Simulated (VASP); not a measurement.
Here is a VASP 6.6.1 calculation.

File INCAR:

```
SYSTEM = SiC
  ALGO = Normal
  EDIFF = 1E-7
  ENCUT = 520
  GGA = PE
  ISIF = 2
  ISMEAR = 0
  LASPH = .True.
  LCHARG = .False.
  LREAL = .False.
  LWAVE = .False.
  NBANDS = 16
  NELM = 80
  PREC = Accurate
  SIGMA = 0.05
```

The input KPOINTS:

```
k-points
0
Gamma
  12 12 6
  0 0 0
```

File POSCAR:

```
SiC
1.0
    3.0917664073      0.0000000000      0.0000000000
   -1.5458832036      2.6775482513      0.0000000000
    0.0000000000      0.0000000000      5.0740211774
Si C
2 2
Direct
    0.3333333333      0.6666666667      0.0045635313
    0.6666666667      0.3333333333      0.5045635313
    0.2972583223      0.6402579257      0.3607282340
    0.6666666667      0.3333333333      0.8804364687
```

Potentials or basis: VASP PAW PBE potentials, release 64 (Si, C).

Command:

```console
$ cat potpaw_PBE.64/Si/POTCAR potpaw_PBE.64/C/POTCAR > POTCAR
$ mpirun -np 1 vasp_std > vasp.out
```

Question: Estimate the band gap on the k mesh.

Answer: 1.77 eV (least direct gap 3.71 eV).

Question: Estimate the largest force.

Answer: 2.996 eV/Å.

Stress tensor (GPa, compression positive):
```
 0.93  1.98 -2.05
 1.98 -2.48 -1.58
-2.05 -1.58  5.26
```

Caveat: the cell differs from its parent crystal (atom 3 (C) moved by (-0.100, -0.100) A along [1 1 0] and z); the stress differs along the axes, from -2 to 5 GPa; forces of over 1 eV/Å act on the atoms, so gaps and moduli don't describe the material at rest. A k mesh can miss the band edges.

The PBE single point behind this (4 atoms in its input) took 2.6 min of wall time on one MPI rank of Intel Xeon Platinum 8488C (Sapphire Rapids). The host was shared with other jobs, which can slow a run.
